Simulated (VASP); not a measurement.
# In2O3 (R-3c) in VASP: a series of runs

In2O3 is run at these levels: LDA; tasks: single point.

All numbers are computed with VASP 6.6.1; they aren't measurements. Logs are shortened: lines on timing, memory, paths and dates and some standing lists are left out, and cuts for length are marked.

**Measured values to compare with.**

From “Fabrication and performance enhancement of an In2O3/BiVO4 heterojunction for N-butanol gas sensing applications”, 2024, pmc:11650617, for a powder of In2O3: band gap 3.08 eV (optical).

The runs below are set against these values where they give the same quantity.

**1. The cell of the first run**

Symmetry: R-3c, No. 167, trigonal system. Conventional cell: a = 5.390 Å, b = 5.390 Å, c = 13.871 Å, α = 90.00°, β = 90.00°, γ = 120.00°. Within 2.7 Å of In (site symmetry 3) lie 6 O at 2.07 to 2.20 Å. Within 3.0 Å of O (site symmetry 2) lie 4 In at 2.07 to 2.20 Å and 8 O at 2.75 to 3.00 Å.

**2. Single point, LDA (11.63 Å³/atom)**

INCAR reads:

```
PREC = Accurate
ENCUT = 520
EDIFF = 1E-7
ISMEAR = 0
SIGMA = 0.02
LREAL = F
LASPH = T
NELM = 60
ALGO = Normal
ISIF = 2
LWAVE = F
LCHARG = F
GGA = CA
NBANDS = 55
```

KPOINTS reads:

```
regular mesh
0
Gamma
  6 6 6
```

POSCAR reads:

```
In2O3
1.0
    2.6951045970      1.5560193646      4.6236643919
   -2.6951045970      1.5560193646      4.6236643919
    0.0000000000     -3.1120387291      4.6236643919
In O
4 6
Direct
    0.3598502162      0.3598502162      0.3598502162
    0.1401497838      0.1401497838      0.1401497838
    0.6401497838      0.6401497838      0.6401497838
    0.8598502162      0.8598502162      0.8598502162
    0.5440712660      0.9559287340      0.2500000000
    0.2500000000      0.5440712660      0.9559287340
    0.9559287340      0.2500000000      0.5440712660
    0.4559287340      0.0440712660      0.7500000000
    0.7500000000      0.4559287340      0.0440712660
    0.0440712660      0.7500000000      0.4559287340
```

Potentials or basis: VASP PAW LDA potentials, release 64 (In_d, O).

Started as:

```
> cat potpaw_LDA.64/In_d/POTCAR potpaw_LDA.64/O/POTCAR > POTCAR
> mpirun -np 1 vasp_std > vasp.out
```

OUTCAR:

```text
PREC = Accurate
   ENCUT = 520
   EDIFF = 1E-7
   ISMEAR = 0
   LREAL = F
   LASPH = T
   NELM = 60
   ISIF = 2
   GGA = CA

 ion  position               nearest neighbor table
   1  0.360  0.360  0.360-   8 2.07  10 2.07   9 2.07   6 2.20   5 2.20   7 2.20   2 3.05   3 3.20
                             3 3.20   3 3.20   2 3.49   2 3.49   2 3.49   4 3.88   4 3.88   4 3.88
   2  0.140  0.140  0.140-   8 2.07   9 2.07  10 2.07   7 2.20   5 2.20   6 2.20   1 3.05   4 3.20
                             4 3.20   4 3.20   1 3.49   1 3.49   1 3.49   3 3.88   3 3.88   3 3.88
   3  0.640  0.640  0.640-   5 2.07   7 2.07   6 2.07   9 2.20   8 2.20  10 2.20   4 3.05   1 3.20
                             1 3.20   1 3.20   4 3.49   4 3.49   4 3.49   2 3.88   2 3.88   2 3.88
   4  0.860  0.860  0.860-   5 2.07   6 2.07   7 2.07  10 2.20   8 2.20   9 2.20   3 3.05   2 3.20
                             2 3.20   2 3.20   3 3.49   3 3.49   3 3.49   1 3.88   1 3.88   1 3.88
   5  0.544  0.956  0.250-   3 2.07   4 2.07   1 2.20   2 2.20
   6  0.250  0.544  0.956-   4 2.07   3 2.07   1 2.20   2 2.20
   7  0.956  0.250  0.544-   3 2.07   4 2.07   2 2.20   1 2.20
   8  0.456  0.044  0.750-   1 2.07   2 2.07   3 2.20   4 2.20
   9  0.750  0.456  0.044-   2 2.07   1 2.07   3 2.20   4 2.20
  10  0.044  0.750  0.456-   1 2.07   2 2.07   4 2.20   3 2.20

  LATTYP: Found a trigonal (rhomboedric) cell.
 ALAT       =     5.5734242132
 COS(alpha) =     0.5323326561

  Lattice vectors:

 A1 = (   2.6951045970,   1.5560193646,   4.6236643919)
 A2 = (  -2.6951045970,   1.5560193646,   4.6236643919)
 A3 = (   0.0000000000,  -3.1120387291,   4.6236643919)

Analysis of symmetry for initial positions (statically):
=====================================================================
 Subroutine PRICEL returns:
 Original cell was already a primitive cell.

 Routine SETGRP: Setting up the symmetry group for a
 trigonal (rhombohedral) supercell.

 Subroutine GETGRP returns: Found 12 space group operations
 (whereof  6 operations were pure point group operations)
 out of a pool of 12 trial point group operations.

The static configuration has the point symmetry S_6 .
 The point group associated with its full space group is D_3d.

Analysis of symmetry for dynamics (positions and initial velocities):
=====================================================================
 Subroutine PRICEL returns:
 Original cell was already a primitive cell.

 Routine SETGRP: Setting up the symmetry group for a
 trigonal (rhombohedral) supercell.

 Subroutine GETGRP returns: Found 12 space group operations
 (whereof  6 operations were pure point group operations)
 out of a pool of 12 trial point group operations.

The dynamic configuration has the point symmetry S_6 .
 The point group associated with its full space group is D_3d.

 Subroutine INISYM returns: Found 12 space group operations
 (whereof  6 operations are pure point group operations),
 and found     1 'primitive' translations

----------------------------------------------------------------------------------------

                                     Primitive cell

  volume of cell :     116.3398

  direct lattice vectors                    reciprocal lattice vectors
     2.695104597  1.556019365  4.623664392     0.185521557  0.107110921  0.072092891
    -2.695104597  1.556019365  4.623664392    -0.185521557  0.107110921  0.072092891
     0.000000000 -3.112038729  4.623664392     0.000000000 -0.214221841  0.072092891

  length of vectors
     5.573424213  5.573424213  5.573424213     0.226027393  0.226027393  0.226027393

  position of ions in fractional coordinates (direct lattice)
     0.359850216  0.359850216  0.359850216
     0.140149784  0.140149784  0.140149784
     0.640149784  0.640149784  0.640149784
     0.859850216  0.859850216  0.859850216
     0.544071266  0.955928734  0.250000000
     0.250000000  0.544071266  0.955928734
     0.955928734  0.250000000  0.544071266
     0.455928734  0.044071266  0.750000000
     0.750000000  0.455928734  0.044071266
     0.044071266  0.750000000  0.455928734

  ion indices of the primitive-cell ions
   primitive index   ion index
                 1           1
                 2           2
                 3           3
                 4           4
                 5           5
                 6           6
                 7           7
                 8           8
                 9           9
                10          10

----------------------------------------------------------------------------------------

 KPOINTS: regular mesh

Automatic generation of k-mesh.
 Grid dimensions read from file:
 generate k-points for:    6    6    6

 Generating k-lattice:

  Cartesian coordinates                     Fractional coordinates (reciprocal lattice)
     0.030920259  0.017851820  0.012015482     0.166666667 -0.000000000  0.000000000
    -0.030920259  0.017851820  0.012015482    -0.000000000  0.166666667  0.000000000
     0.000000000 -0.035703640  0.012015482     0.000000000  0.000000000  0.166666667

  Length of vectors
     0.037671232  0.037671232  0.037671232

  Shift w.r.t. Gamma in fractional coordinates (k-lattice)
     0.000000000  0.000000000  0.000000000

 Subroutine IBZKPT returns following result:
 ===========================================

 Found     32 irreducible k-points:

 Following reciprocal coordinates:
            Coordinates               Weight
  0.000000  0.000000  0.000000      1.000000
  0.166667  0.000000 -0.000000      6.000000
  0.333333 -0.000000 -0.000000      6.000000
  0.500000 -0.000000 -0.000000      3.000000
  0.166667  0.166667 -0.000000      6.000000
  0.333333  0.166667 -0.000000     12.000000
[... 16 lines left out ...]
  0.500000  0.500000  0.166667      6.000000
 -0.333333  0.500000  0.166667     12.000000
 [... further k-points ...]
   k-points           NKPTS =     32   k-points in BZ     NKDIM =     32   number of bands    NBANDS=     55
   number of dos      NEDOS =    301   number of ions     NIONS =     10
   total plane-waves  NPLWV =  74088
   dimension x,y,z NGX =    42 NGY =   42 NGZ =   42
   dimension x,y,z NGXF=    84 NGYF=   84 NGZF=   84
   ions per type =               4   6
   NGX,Y,Z   is equivalent  to a cutoff of  12.53, 12.53, 12.53 a.u.
   NGXF,Y,Z  is equivalent  to a cutoff of  25.06, 25.06, 25.06 a.u.
 SYSTEM =  unknown system
   PREC   = accura    normal or accurate (medium, high low for compatibility)
   ISTART =      0    job   : 0-new  1-cont  2-samecut
   ICHARG =      2    charge: 1-file 2-atom 10-const
   ISPIN  =      1    spin polarized calculation?
   LNONCOLLINEAR =      F non collinear calculations
   LSORBIT =      F    spin-orbit coupling
   LASPH  =      T    aspherical Exc in radial PAW
   ENCUT  =  520.0 eV  38.22 Ry    6.18 a.u.  10.36 10.36 10.36*2*pi/ulx,y,z
   NELM   =     60;   NELMIN=  2; NELMDL= -5     # of ELM steps
   EDIFF  = 0.1E-06   stopping-criterion for ELM
   LREAL  =      F    real-space projection
   EDIFFG = 0.1E-05   stopping-criterion for IOM
   NSW    =      0    number of steps for IOM
   IBRION =     -1    ionic relax: 0-MD 1-quasi-New 2-CG
   NFREE  =      0    steps in history (QN), initial steepest desc. (CG)
   ISIF   =      2    stress and relaxation
   ISYM   =      2    0-nonsym 1-usesym 2-fastsym
   POTIM  = 0.5000    time-step for ionic-motion
   TEBEG  =    0.0;   TEEND  =   0.0 temperature during run
   PSTRESS=    0.0 pullay stress
   NELECT =      88.0000    total number of electrons
   NUPDOWN=      -1.0000    fix difference up-down
   EMIN   =  10.00;   EMAX   =-10.00  energy-range for DOS
   EFERMI =   0.00;   METHOD = LEGACY
   ISMEAR =     0;   SIGMA  =   0.02  broadening in eV -4-tet -1-fermi 0-gaus
   EFERMI_NEDOS =   21; number of points for ismear=-14 and -15
   IALGO  =     38    algorithm
   IMIX   =      4    mixing-type and parameters
     AMIX     =   0.40;   BMIX     =  1.00
     AMIX_MAG =   1.60;   BMIX_MAG =  1.00
  volume/ion in A,a.u.               =      11.63        78.51
  Fermi-wavevector in a.u.,A,eV,Ry     =   1.491625  2.818763 30.272218  2.224945
  Thomas-Fermi vector in A             =   2.604256
   LORBIT       =      0    0 simple, 1 ext, 2 COOP (PROOUT), +10 PAW based schemes
   GGA     = CA    functional components
   LHFCALC =     F    Hartree Fock is set to
   AEXX    =    0.0000 exact exchange contribution
   IVDW    =     0    specifies the selected vdW correction
   LEPSILON=     F    determine dielectric tensor
   LRPA    =     F    only Hartree local field effects (RPA)
 non-spin polarized calculation
 Gauss-broadening in eV      SIGMA  =   0.02
  energy-cutoff  :      520.00
  volume of cell :      116.34
 maximum number of plane-waves:      3150
 NGX is ok and might be reduce to    42
   NGX = 21   NGY = 21   NGZ = 21

 number of electron      87.9999998 magnetization

 Free energy of the ion-electron system (eV)
  ---------------------------------------------------
  ext. energy  EPLUGINS =         0.00000000
  ---------------------------------------------------
  free energy    TOTEN  =       -63.34430552 eV

  energy without entropy =      -63.34430552  energy(sigma->0) =      -63.34430552

 E-fermi :   6.4771     XC(G=0): -12.2009

 val. band max:        6.3727738347   @ k =   0.3333  -0.0000  -0.0000
 cond. band min:       8.0404752275   @ k =   0.0000   0.0000   0.0000
 fundamental gap:      1.6677013928
 Fermi energy:         6.4770658196

 k-point     1 :       0.0000    0.0000    0.0000
  band No.  band energies     occupation
      1     -11.6422      2.00000
      2     -10.5159      2.00000
      3     -10.5159      2.00000
      4     -10.2649      2.00000
      5     -10.2649      2.00000
      6     -10.1181      2.00000
[... 47 lines left out ...]
     54      16.4703      0.00000
[... 1333 lines left out ...]
     54      17.0778      0.00000
     55      17.9104      0.00000

 [... further k-points ...]

------------------------ aborting loop because EDIFF is reached ----------------------------------------

  FORCE on cell =-STRESS in cart. coord.  units (eV):
  Direction    XX          YY          ZZ          XY          YZ          ZX
  --------------------------------------------------------------------------------------
  -------------------------------------------------------------------------------------
  Total        9.6813398      9.6813398      9.4576408      0.0000000      0.0000000      0.0000000
  in kB      133.3269277    133.3269277    130.2462486      0.0000000      0.0000000      0.0000000
  external PRESSURE =     132.3000346 kB  Pullay stress =       0.0000000 kB

 VOLUME and BASIS-vectors are now :
 -----------------------------------------------------------------------------
  energy-cutoff  :      520.00
  volume of cell :      116.34
      direct lattice vectors                 reciprocal lattice vectors
     2.695104597  1.556019365  4.623664392     0.185521557  0.107110921  0.072092891
    -2.695104597  1.556019365  4.623664392    -0.185521557  0.107110921  0.072092891
     0.000000000 -3.112038729  4.623664392     0.000000000 -0.214221841  0.072092891

 POSITION                                       TOTAL-FORCE (eV/Angst)
 -----------------------------------------------------------------------------------
      0.00000      0.00000      4.99148        -0.000000      0.000000      0.002865
      0.00000      0.00000      1.94402        -0.000000     -0.000000     -0.002865
      0.00000      0.00000      8.87951        -0.000000     -0.000000     -0.002865
      0.00000      0.00000     11.92698        -0.000000      0.000000      0.002865
     -1.11000      1.55602      8.09141        -0.006074      0.000000     -0.000000
     -0.79255     -1.73930      8.09141         0.003037     -0.005260     -0.000000
      1.90255      0.18328      8.09141         0.003037      0.005260     -0.000000
      1.11000     -1.55602      5.77958         0.006074      0.000000     -0.000000
      0.79255      1.73930      5.77958        -0.003037      0.005260     -0.000000
     -1.90255     -0.18328      5.77958        -0.003037     -0.005260     -0.000000
 -----------------------------------------------------------------------------------
    total drift:                                0.000000      0.000000     -0.000000

  FREE ENERGIE OF THE ION-ELECTRON SYSTEM (eV)
  ---------------------------------------------------
  free  energy   TOTEN  =       -63.3443055216 eV

  energy  without entropy=      -63.3443055216  energy(sigma->0) =      -63.34430552
```

Run time: 8.1 min. Hardware: 1 thread of Intel Xeon 8259CL, shared host; peak memory 0.3 GiB.

Results:

* Free energy: -63.3443 eV
* Pressure: 13.2 GPa
* Largest force: 0.006 eV/Å
* Band gap on the k mesh: 1.67 eV (least direct gap 1.68 eV)

Forces in eV/Å, atoms in the order of the input:
```
In   0.000  0.000  0.003
In   0.000  0.000 -0.003
In   0.000  0.000 -0.003
In   0.000  0.000  0.003
O   -0.006  0.000  0.000
O    0.003 -0.005  0.000
O    0.003  0.005  0.000
O    0.006  0.000  0.000
O   -0.003  0.005  0.000
O   -0.003 -0.005  0.000
```

Levels at points of the mesh, in eV from the valence-band top:
```csv
k point,band 40,band 41,band 42,band 43,band 44,band 45,band 46,band 47,band 48,band 49
"(0.00, 0.00, 0.00)",-0.45,-0.32,-0.32,-0.01,-0.01,1.67,5.55,6.81,7.30,9.61
"(0.50, 0.00, 0.00)",-1.09,-0.72,-0.72,-0.07,-0.07,5.33,5.33,6.29,6.29,8.58
"(0.50, 0.50, 0.00)",-1.04,-0.66,-0.32,-0.07,-0.04,5.77,5.79,6.56,7.00,7.63
"(0.50, 0.50, 0.50)",-1.25,-0.23,-0.23,-0.23,-0.23,4.75,4.75,7.73,7.73,8.37
```

Caveat: the cell stands under pressure; spin-orbit coupling is left out, which moves the levels of the heavy elements. A k mesh can miss the band edges.

**3. Single point, LDA (12.01 Å³/atom)**

This run uses another cell than the first one, of 12.01 Å³/atom.

INCAR reads:

```
  PREC = Accurate
  ENCUT = 520
  EDIFF = 1E-6
  ISMEAR = 0
  SIGMA = 0.02
  LREAL = F
  LASPH = T
  NELM = 80
  ALGO = Normal
  ISIF = 2
  LWAVE = F
  LCHARG = F
  GGA = CA
  NBANDS = 55
```

KPOINTS reads:

```
Automatic mesh
0
Gamma
  6 6 6
```

POSCAR reads:

```
In2O3
1.0
    2.7120488507      1.5658021340      4.7117953330
   -2.7120488507      1.5658021340      4.7117953330
    0.0000000000     -3.1316042680      4.7117953330
In O
4 6
Direct
    0.3586228187      0.3586228187      0.3586228187
    0.1413771813      0.1413771813      0.1413771813
    0.6413771813      0.6413771813      0.6413771813
    0.8586228187      0.8586228187      0.8586228187
    0.5449023274      0.9550976726      0.2500000000
    0.2500000000      0.5449023274      0.9550976726
    0.9550976726      0.2500000000      0.5449023274
    0.4550976726      0.0449023274      0.7500000000
    0.7500000000      0.4550976726      0.0449023274
    0.0449023274      0.7500000000      0.4550976726
```

Potentials or basis: VASP PAW LDA potentials, release 64 (In_d, O).

Started as:

```
> cat potpaw_LDA.64/In_d/POTCAR potpaw_LDA.64/O/POTCAR > POTCAR
> mpirun -np 1 vasp_std > vasp.out
```

It took 7.2 min on 1 thread of Intel Xeon 8259CL, shared host; peak memory 0.3 GiB.

Results (log left out):

* Free energy: -63.5752 eV
* Pressure: 6.6 GPa
* Largest force: 0.003 eV/Å
* Band gap on the k mesh: 1.49 eV (least direct gap 1.51 eV)

Forces in eV/Å, atoms in the order of the input:
```
In   0.000  0.000  0.003
In   0.000  0.000 -0.003
In   0.000  0.000 -0.003
In   0.000  0.000  0.003
O   -0.003  0.000  0.000
O    0.002 -0.003  0.000
O    0.002  0.003  0.000
O    0.003  0.000  0.000
O   -0.002  0.003  0.000
O   -0.002 -0.003  0.000
```

Stress tensor (GPa, compression positive):
```
6.64 0.00 0.00
0.00 6.64 0.00
0.00 0.00 6.40
```

Levels at points of the mesh, in eV from the valence-band top:
```
           k point  band 40  band 41  band 42  band 43  band 44  band 45  band 46  band 47  band 48  band 49
(0.00, 0.00, 0.00)    -0.43    -0.30    -0.30    -0.02    -0.02     1.49     5.49     6.53     7.28     9.52
(0.50, 0.00, 0.00)    -1.05    -0.74    -0.74    -0.07    -0.07     5.17     5.17     6.08     6.08     8.46
(0.50, 0.50, 0.00)    -0.97    -0.62    -0.33    -0.08    -0.04     5.50     5.67     6.54     6.76     7.46
(0.50, 0.50, 0.50)    -1.20    -0.21    -0.21    -0.21    -0.21     4.59     4.59     7.48     7.48     8.25
```

Caveat: the cell stands under pressure; spin-orbit coupling is left out, which moves the levels of the heavy elements.

(Continued in part 2 of 2.)
